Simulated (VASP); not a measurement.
Here is a VASP 6.6.1 calculation.

The input INCAR:

```
SYSTEM = PaSiRh
ALGO = Normal
EDIFF = 1E-6
ENCUT = 520
GGA = PS
ISIF = 2
ISMEAR = 0
ISPIN = 2
LASPH = .TRUE.
LCHARG = .FALSE.
LMAXMIX = 6
LORBIT = 11
LREAL = .FALSE.
LWAVE = .FALSE.
MAGMOM = 2 0 0
NBANDS = 27
NELM = 150
PREC = Accurate
SIGMA = 0.05
```

File KPOINTS:

```
k-points
0
G
  6 6 4
  0 0 0
```

Contents of POSCAR:

```
PaSiRh
1.0
    4.0184299502      0.0000000000      0.0000000000
   -2.0092149752      3.4800624203      0.0000000000
    0.0000000000      0.0000000000      4.3276762684
Pa Rh Si
1 1 1
Direct
    0.0000000000      0.0000000000      0.0000000000
    0.6666666667      0.3333333333      0.5000000000
    0.3333333333      0.6666666667      0.5000000000
```

Potentials or basis: VASP PAW PBE potentials, release 64 (Pa, Rh_pv, Si).

Launch:

```bash
$ cat potpaw_PBE.64/Pa/POTCAR potpaw_PBE.64/Rh_pv/POTCAR potpaw_PBE.64/Si/POTCAR > POTCAR
$ mpirun -np 1 vasp_std > vasp.out
```

**Question.** Predict the net moment.

**Answer.** 0.00 μB per cell.

**Question.** Estimate the band gap on the k mesh.

**Answer.** Zero (filled and empty bands overlap).

**Question.** What does it give for the pressure?

**Answer.** -7.5 GPa.

Stress tensor (GPa, compression positive):
```
 -1.90   0.00   0.00
  0.00  -1.90   0.00
  0.00   0.00 -18.59
```

Caveat: the k points lie up to 0.36 Å⁻¹ apart, too coarse for converged energies and pressures of a metal; the PAW data sets were made with another functional, which shifts forces and pressure a little; spin-orbit coupling is left out, which moves the levels of the heavy elements.

Timing: the PBEsol single point behind this (3 atoms in its input) took 51 s of wall time on one MPI rank of Intel Xeon 6975P-C (Granite Rapids). The host was shared with other jobs, which can slow a run.
